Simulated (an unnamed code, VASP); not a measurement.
## Ta: VASP beside the unnamed code

INCAR

```
SYSTEM = Ta
ALGO     = Normal         ! electronic algorithm
EDIFF    = 1E-8           ! SCF threshold, eV
ENCUT    = 520            ! plane-wave cutoff, eV
GGA      = PS             ! functional
ISIF     = 2              ! what is computed and relaxed
ISMEAR   = -1             ! smearing method
LASPH    = .TRUE.         ! aspherical terms in the spheres
LCHARG   = .FALSE.        ! write CHGCAR
LEFG     = .TRUE.       
LREAL    = .FALSE.        ! projectors in reciprocal space
LWAVE    = .FALSE.        ! write WAVECAR
NBANDS   = 12             ! bands
NELM     = 60             ! most SCF steps
PREC     = Accurate       ! precision mode
SIGMA    = 0.08           ! smearing width, eV
```

File KPOINTS:

```
k-points
0
G
  17 17 17
  0 0 0
```

File POSCAR:

```
Ta
1.0
   -1.6677928000      1.6512800000      1.6512800000
    1.6512800000     -1.6677928000      1.6512800000
    1.6512800000      1.6512800000     -1.6677928000
Ta
1
Direct
    0.0000000000      0.0000000000      0.0000000000
```

Input for the unnamed code:

```yaml
crystal:
  lattice:
    - [-1.6677928, 1.65128, 1.65128]
    - [1.65128, -1.6677928, 1.65128]
    - [1.65128, 1.65128, -1.6677928]
  atoms:
    - { symbol: Ta, position: [0.0, 0.0, 0.0] }
kpoints:
  mp_grid: { grid: [17, 17, 17] }
scf:
  occupations: { method: fermi_dirac, width: 0.08 }
hamiltonian:
  xc: pbesol
  pseudopotentials: { kind: all_electron, datasets: crystal }
output:
  forces: true
  stress: true
  eigenvalues: true
  efg: { contact_densities: true }
```

Change from the starting cell: equal xy, yz and zx shear strains of -1 %, crystal datasets.

Alike in both runs: task electric field gradients; functional PBEsol; k mesh 17 × 17 × 17; occupations fermi-dirac, width 0.08 eV; no spin polarisation.

|  | VASP | unnamed code |
| --- | --- | --- |
| version | VASP 6.6.1 | unnamed code |
| potentials or method | VASP PAW PBE potentials, release 64 (Ta_pv), cutoff 520 eV | all-electron PAW with datasets made for the crystal, scalar-relativistic |

The unnamed code gave:

- pressure (GPa): -3.8
- traceless stress, the component that is largest in VASP (GPa): 0.73
- size of Vzz on the site where it differs most (V/Å²): 10.8

Problem. Which values does VASP return?

Solution. Pressure (GPa): -3.6; traceless stress, the component that is largest in VASP (GPa): 0.74; size of Vzz on the site where it differs most (V/Å²): 14.6.

VASP's potentials were made for PBE, not for PBEsol. The unnamed code ran all-electron here, and VASP with PAW potentials.

Neither program's run includes spin-orbit coupling.

Run times:

- unnamed code: 44 s of wall time on 1 thread of an Arm Neoverse V1, started by `dft run input.yaml --threads 1 --pin off --max-ram 3072MiB --backend cpu --events-out ev --progress --plain --runs-dir out`.

Each run was timed once on a host shared with other jobs, which can slow it. A run may also have computed things that aren't shown. The unnamed code was a development build.
